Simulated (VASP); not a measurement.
# SiC (P6_3mc) in VASP: further runs

Runs on SiC. Level: LDA. Tasks: single point.

All numbers are computed with VASP 6.6.1; they aren't measurements. Logs are shortened: lines on timing, memory, paths and dates and some standing lists are left out, and cuts for length are marked.

**1. The cell of the first run**

It takes space group P6_3mc (No. 186, hexagonal). The conventional cell has a = 3.087 Å, b = 3.087 Å, c = 5.000 Å, α = 90.00°, β = 90.00°, γ = 120.00°. Within 2.5 Å of Si (site symmetry 3m) lie 4 C at 1.88 to 1.89 Å. C (site symmetry 3m) has 4 Si at 1.88 to 1.89 Å within 2.5 Å.

**2. Single point, LDA**

Input file INCAR:

```
SYSTEM = SiC
PREC = Accurate
ENCUT = 600
EDIFF = 1E-6
ISMEAR = 0
SIGMA = 0.1
LREAL = .FALSE.
LASPH = .TRUE.
NELM = 120
ALGO = Normal
ISIF = 2
LWAVE = .FALSE.
LCHARG = .TRUE.
LELF = .TRUE.
LVHAR = .TRUE.
NBANDS = 16
GGA_COMPAT = .FALSE.
```

Input file KPOINTS:

```
regular mesh
0
G
  6 6 4
  0 0 0
```

Input file POSCAR:

```
SiC
1.0
    3.0865822896      0.0000000000      0.0000000000
   -1.5432911448      2.6730586736      0.0000000000
    0.0000000000      0.0000000000      5.0002633091
Si C
2 2
Direct
    0.3333333333      0.6666666667      0.0000000000
    0.6666666667      0.3333333333      0.5000000000
    0.3333333333      0.6666666667      0.3780000000
    0.6666666667      0.3333333333      0.8780000000
```

Potentials or basis: VASP PAW LDA potentials, release 64 (Si, C).

On the command line:

```console
$ cat potpaw_LDA.64/Si/POTCAR potpaw_LDA.64/C/POTCAR > POTCAR
$ mpirun -np 1 vasp_std > vasp.out
```

OUTCAR:

```text
SYSTEM = SiC
   PREC = Accurate
   ENCUT = 600
   EDIFF = 1E-6
   ISMEAR = 0
   LREAL = .FALSE.
   LASPH = .TRUE.
   NELM = 120
   ISIF = 2

 ion  position               nearest neighbor table
   1  0.333  0.667  0.000-   4 1.88   4 1.88   4 1.88   3 1.89   2 3.07   2 3.07   2 3.07   2 3.07
                             2 3.07   2 3.07
   2  0.667  0.333  0.500-   3 1.88   3 1.88   3 1.88   4 1.89   1 3.07   1 3.07   1 3.07   1 3.07
                             1 3.07   1 3.07
   3  0.333  0.667  0.378-   2 1.88   2 1.88   2 1.88   1 1.89
   4  0.667  0.333  0.878-   1 1.88   1 1.88   1 1.88   2 1.89

  LATTYP: Found a hexagonal cell.
 ALAT       =     3.0865822896
 C/A-ratio  =     1.6200000000

  Lattice vectors:

 A1 = (   3.0865822896,   0.0000000000,   0.0000000000)
 A2 = (  -1.5432911448,   2.6730586736,   0.0000000000)
 A3 = (   0.0000000000,   0.0000000000,   5.0002633091)

Analysis of symmetry for initial positions (statically):
=====================================================================
 Subroutine PRICEL returns:
 Original cell was already a primitive cell.

 Routine SETGRP: Setting up the symmetry group for a
 hexagonal supercell.

 Subroutine GETGRP returns: Found 12 space group operations
 (whereof  6 operations were pure point group operations)
 out of a pool of 24 trial point group operations.

The static configuration has the point symmetry C_3v.
 The point group associated with its full space group is C_6v.

Analysis of symmetry for dynamics (positions and initial velocities):
=====================================================================
 Subroutine PRICEL returns:
 Original cell was already a primitive cell.

 Routine SETGRP: Setting up the symmetry group for a
 hexagonal supercell.

 Subroutine GETGRP returns: Found 12 space group operations
 (whereof  6 operations were pure point group operations)
 out of a pool of 24 trial point group operations.

The dynamic configuration has the point symmetry C_3v.
 The point group associated with its full space group is C_6v.

 Subroutine INISYM returns: Found 12 space group operations
 (whereof  6 operations are pure point group operations),
 and found     1 'primitive' translations

----------------------------------------------------------------------------------------

                                     Primitive cell

  volume of cell :      41.2553

  direct lattice vectors                    reciprocal lattice vectors
     3.086582290  0.000000000  0.000000000     0.323982938  0.187051637  0.000000000
    -1.543291145  2.673058674  0.000000000     0.000000000  0.374103273  0.000000000
     0.000000000  0.000000000  5.000263309     0.000000000  0.000000000  0.199989468

  length of vectors
     3.086582290  3.086582290  5.000263309     0.374103273  0.374103273  0.199989468

  position of ions in fractional coordinates (direct lattice)
     0.333333333  0.666666667  0.000000000
     0.666666667  0.333333333  0.500000000
     0.333333333  0.666666667  0.378000000
     0.666666667  0.333333333  0.878000000

  ion indices of the primitive-cell ions
   primitive index   ion index
                 1           1
                 2           2
                 3           3
                 4           4

----------------------------------------------------------------------------------------

 KPOINTS: regular mesh

Automatic generation of k-mesh.
 Grid dimensions read from file:
 generate k-points for:    6    6    4

 Generating k-lattice:

  Cartesian coordinates                     Fractional coordinates (reciprocal lattice)
     0.053997156  0.031175273  0.000000000     0.166666667  0.000000000  0.000000000
     0.000000000  0.062350546  0.000000000     0.000000000  0.166666667  0.000000000
     0.000000000  0.000000000  0.049997367     0.000000000  0.000000000  0.250000000

  Length of vectors
     0.062350546  0.062350546  0.049997367

  Shift w.r.t. Gamma in fractional coordinates (k-lattice)
     0.000000000  0.000000000  0.000000000

 Subroutine IBZKPT returns following result:
 ===========================================

 Found     21 irreducible k-points:

 Following reciprocal coordinates:
            Coordinates               Weight
  0.000000  0.000000  0.000000      1.000000
  0.166667  0.000000  0.000000      6.000000
  0.333333  0.000000  0.000000      6.000000
  0.500000  0.000000  0.000000      3.000000
  0.166667  0.166667  0.000000      6.000000
  0.333333  0.166667  0.000000     12.000000
[... 13 lines left out ...]
  0.333333  0.166667  0.500000     12.000000
  0.333333  0.333333  0.500000      2.000000
   k-points           NKPTS =     21   k-points in BZ     NKDIM =     21   number of bands    NBANDS=     16
   number of dos      NEDOS =    301   number of ions     NIONS =      4
   total plane-waves  NPLWV =  31360
   dimension x,y,z NGX =    28 NGY =   28 NGZ =   40
   dimension x,y,z NGXF=    56 NGYF=   56 NGZF=   80
   ions per type =               2   2
   NGX,Y,Z   is equivalent  to a cutoff of  15.08, 15.08, 13.30 a.u.
   NGXF,Y,Z  is equivalent  to a cutoff of  30.16, 30.16, 26.60 a.u.
 SYSTEM =  SiC
   PREC   = accura    normal or accurate (medium, high low for compatibility)
   ISTART =      0    job   : 0-new  1-cont  2-samecut
   ICHARG =      2    charge: 1-file 2-atom 10-const
   ISPIN  =      1    spin polarized calculation?
   LNONCOLLINEAR =      F non collinear calculations
   LSORBIT =      F    spin-orbit coupling
   LASPH  =      T    aspherical Exc in radial PAW
   ENCUT  =  600.0 eV  44.10 Ry    6.64 a.u.   6.16  6.16  9.99*2*pi/ulx,y,z
   NELM   =    120;   NELMIN=  2; NELMDL= -5     # of ELM steps
   EDIFF  = 0.1E-05   stopping-criterion for ELM
   LREAL  =      F    real-space projection
   EDIFFG = 0.1E-04   stopping-criterion for IOM
   NSW    =      0    number of steps for IOM
   IBRION =     -1    ionic relax: 0-MD 1-quasi-New 2-CG
   NFREE  =      0    steps in history (QN), initial steepest desc. (CG)
   ISIF   =      2    stress and relaxation
   ISYM   =      2    0-nonsym 1-usesym 2-fastsym
   POTIM  = 0.5000    time-step for ionic-motion
   TEBEG  =    0.0;   TEEND  =   0.0 temperature during run
   PSTRESS=    0.0 pullay stress
   NELECT =      16.0000    total number of electrons
   NUPDOWN=      -1.0000    fix difference up-down
   EMIN   =  10.00;   EMAX   =-10.00  energy-range for DOS
   EFERMI =   0.00;   METHOD = LEGACY
   ISMEAR =     0;   SIGMA  =   0.10  broadening in eV -4-tet -1-fermi 0-gaus
   EFERMI_NEDOS =   21; number of points for ismear=-14 and -15
   IALGO  =     38    algorithm
   IMIX   =      4    mixing-type and parameters
     AMIX     =   0.40;   BMIX     =  1.00
     AMIX_MAG =   1.60;   BMIX_MAG =  1.00
  volume/ion in A,a.u.               =      10.31        69.60
  Fermi-wavevector in a.u.,A,eV,Ry     =   1.193865  2.256077 19.392557  1.425313
  Thomas-Fermi vector in A             =   2.329869
   LORBIT       =      0    0 simple, 1 ext, 2 COOP (PROOUT), +10 PAW based schemes
   GGA     = CA    functional components
   LHFCALC =     F    Hartree Fock is set to
   AEXX    =    0.0000 exact exchange contribution
   IVDW    =     0    specifies the selected vdW correction
   LEPSILON=     F    determine dielectric tensor
   LRPA    =     F    only Hartree local field effects (RPA)
 non-spin polarized calculation
 Gauss-broadening in eV      SIGMA  =   0.10
  energy-cutoff  :      600.00
  volume of cell :       41.26
 maximum number of plane-waves:      1398
 NGX is ok and might be reduce to    28

 number of electron      16.0000001 magnetization

 Free energy of the ion-electron system (eV)
  ---------------------------------------------------
  ext. energy  EPLUGINS =         0.00000000
  ---------------------------------------------------
  free energy    TOTEN  =       -33.25622605 eV

  energy without entropy =      -33.25622605  energy(sigma->0) =      -33.25622605

 E-fermi :   8.7252     XC(G=0): -11.5605

 val. band max:        8.2441227204   @ k =   0.0000   0.0000   0.0000
 cond. band min:      10.4683866518   @ k =   0.3333   0.3333   0.0000
 fundamental gap:      2.2242639314
 Fermi energy:         8.7252371062

 k-point     1 :       0.0000    0.0000    0.0000
  band No.  band energies     occupation
      1      -7.2576      2.00000
      2      -3.5362      2.00000
      3      -0.4329      2.00000
      4       6.8287      2.00000
      5       6.8287      2.00000
      6       8.2036      2.00000
[... 8 lines left out ...]
     15      17.0590      0.00000
     16      19.5070      0.00000

 k-point     2 :       0.1667    0.0000    0.0000
  band No.  band energies     occupation
      1      -6.7805      2.00000
      2      -3.1359      2.00000
      3       0.0004      2.00000
      4       4.6671      2.00000
      5       6.1415      2.00000
      6       6.6724      2.00000
[... 8 lines left out ...]
     15      17.6996      0.00000
     16      18.0079      0.00000

 k-point     3 :       0.3333    0.0000    0.0000
  band No.  band energies     occupation
      1      -5.4135      2.00000
      2      -2.1906      2.00000
      3       0.8033      2.00000
      4       1.9765      2.00000
      5       3.9306      2.00000
      6       5.1995      2.00000
[... 8 lines left out ...]
     15      19.0461      0.00000
     16      20.1751      0.00000

 k-point     4 :       0.5000    0.0000    0.0000
  band No.  band energies     occupation
      1      -3.9243      2.00000
      2      -2.4316      2.00000
      3       0.5319      2.00000
      4       2.0191      2.00000
      5       2.8049      2.00000
      6       4.8315      2.00000
[... 8 lines left out ...]
     15      18.6213      0.00000
     16      20.5744      0.00000
[... 267 lines left out ...]
 k-point    19 :       0.1667    0.1667    0.5000
  band No.  band energies     occupation
      1      -4.6775      2.00000
      2      -4.6775      2.00000
      3       2.8902      2.00000
      4       2.8902      2.00000
      5       5.2253      2.00000
      6       5.2253      2.00000
[... 8 lines left out ...]
     15      18.4218      0.00000
     16      18.4218      0.00000

 k-point    20 :       0.3333    0.1667    0.5000
  band No.  band energies     occupation
      1      -3.1870      2.00000
      2      -3.1870      2.00000
      3       0.7225      2.00000
      4       0.7225      2.00000
      5       4.0969      2.00000
      6       4.0969      2.00000
[... 8 lines left out ...]
     15      19.7278      0.00000
     16      19.7278      0.00000

 k-point    21 :       0.3333    0.3333    0.5000
  band No.  band energies     occupation
      1      -2.3924      2.00000
      2      -2.3924      2.00000
      3       0.4414      2.00000
      4       0.4414      2.00000
      5       2.5567      2.00000
      6       2.5567      2.00000
[... 8 lines left out ...]
     15      19.7111      0.00000
     16      19.7111      0.00000

------------------------ aborting loop because EDIFF is reached ----------------------------------------

  FORCE on cell =-STRESS in cart. coord.  units (eV):
  Direction    XX          YY          ZZ          XY          YZ          ZX
  --------------------------------------------------------------------------------------
  -------------------------------------------------------------------------------------
  Total       -1.4068566     -1.4068566      0.1157720      0.0000000      0.0000000      0.0000000
  in kB      -54.6362873    -54.6362873      4.4960905      0.0000000      0.0000000      0.0000000
  external PRESSURE =     -34.9254947 kB  Pullay stress =       0.0000000 kB

 VOLUME and BASIS-vectors are now :
 -----------------------------------------------------------------------------
  energy-cutoff  :      600.00
  volume of cell :       41.26
      direct lattice vectors                 reciprocal lattice vectors
     3.086582290  0.000000000  0.000000000     0.323982938  0.187051637  0.000000000
    -1.543291145  2.673058674  0.000000000     0.000000000  0.374103273  0.000000000
     0.000000000  0.000000000  5.000263309     0.000000000  0.000000000  0.199989468

 POSITION                                       TOTAL-FORCE (eV/Angst)
 -----------------------------------------------------------------------------------
     -0.00000      1.78204      0.00000         0.000000     -0.000000      0.060955
      1.54329      0.89102      2.50013        -0.000000     -0.000000      0.060955
     -0.00000      1.78204      1.89010         0.000000     -0.000000     -0.060955
      1.54329      0.89102      4.39023        -0.000000      0.000000     -0.060955
 -----------------------------------------------------------------------------------
    total drift:                               -0.000000      0.000000     -0.000142

  FREE ENERGIE OF THE ION-ELECTRON SYSTEM (eV)
  ---------------------------------------------------
  free  energy   TOTEN  =       -33.2562260482 eV

  energy  without entropy=      -33.2562260482  energy(sigma->0) =      -33.25622605
```

Run time: 17 s. Hardware: 1 thread of Intel Xeon (Emerald Rapids), shared host; peak memory 0.15 GiB.

What came out:

```
Free energy            : -33.2562 eV
Pressure               : -3.5 GPa
Largest force          : 0.061 eV/Å
Band gap on the k mesh : 2.22 eV (least direct gap 3.78 eV)
```

Forces in eV/Å, atoms in the order of the input:
```
Si   0.000  0.000  0.061
Si   0.000  0.000  0.061
C    0.000  0.000 -0.061
C    0.000  0.000 -0.061
```

Caveat: the stress differs along the axes, from -5 to 0 GPa.

**3. Single point, LDA**

This run uses another cell than the first one, of 10.14 Å³/atom.

Input file INCAR:

```
SYSTEM = SiC
PREC     = Accurate       ! precision mode
ENCUT    = 600            ! plane-wave cutoff, eV
EDIFF    = 1E-6           ! SCF threshold, eV
ISMEAR   = 0              ! smearing method
SIGMA    = 0.02           ! smearing width, eV
LREAL    = .FALSE.        ! projectors in reciprocal space
LASPH    = .TRUE.         ! aspherical terms in the spheres
NELM     = 120            ! most SCF steps
ALGO     = Normal         ! electronic algorithm
ISIF     = 2              ! what is computed and relaxed
LWAVE    = .FALSE.        ! write WAVECAR
LCHARG   = .FALSE.        ! write CHGCAR
NBANDS   = 16             ! bands
GGA_COMPAT= .FALSE.
```

Input file KPOINTS:

```
regular mesh
0
G
  12 12 6
  0 0 0
```

Input file POSCAR:

```
SiC
1.0
    3.0563617591      0.0000000000      0.0000000000
   -1.5281808796      2.6468869265      0.0000000000
    0.0000000000      0.0000000000      5.0159155174
Si C
2 2
Direct
    0.3333333333      0.6666666667      0.0010956153
    0.6666666667      0.3333333333      0.5010956153
    0.3333333333      0.6666666667      0.3769043847
    0.6666666667      0.3333333333      0.8769043847
```

Potentials or basis: VASP PAW LDA potentials, release 64 (Si, C).

On the command line:

```console
$ cat potpaw_LDA.64/Si/POTCAR potpaw_LDA.64/C/POTCAR > POTCAR
$ mpirun -np 1 vasp_std > vasp.out
```

Wall time 31 s (1 thread of Intel Xeon (Emerald Rapids), shared host); peak memory 0.17 GiB.

It converged, with:

- Free energy: -33.2802 eV
- Pressure: 0.2 GPa
- Band gap on the k mesh: 2.12 eV (least direct gap 3.91 eV)

Levels at points of the mesh, in eV from the valence-band top:
```csv
k point,band 4,band 5,band 6,band 7,band 8,band 9,band 10,band 11,band 12,band 13
"(0.00, 0.00, 0.00)",-1.33,-1.33,-0.11,0.00,0.00,4.92,6.42,6.67,6.67,7.82
"(0.50, 0.00, 0.00)",-6.32,-5.51,-3.37,-3.36,-1.20,2.71,4.16,6.95,7.11,10.11
"(0.00, 0.00, 0.50)",-4.46,-0.72,-0.72,-0.72,-0.72,6.00,6.00,7.35,7.35,7.35
"(0.50, 0.00, 0.50)",-8.37,-2.48,-2.48,-2.35,-2.35,3.25,3.25,5.23,5.23,10.39
```

A k mesh can miss the band edges.
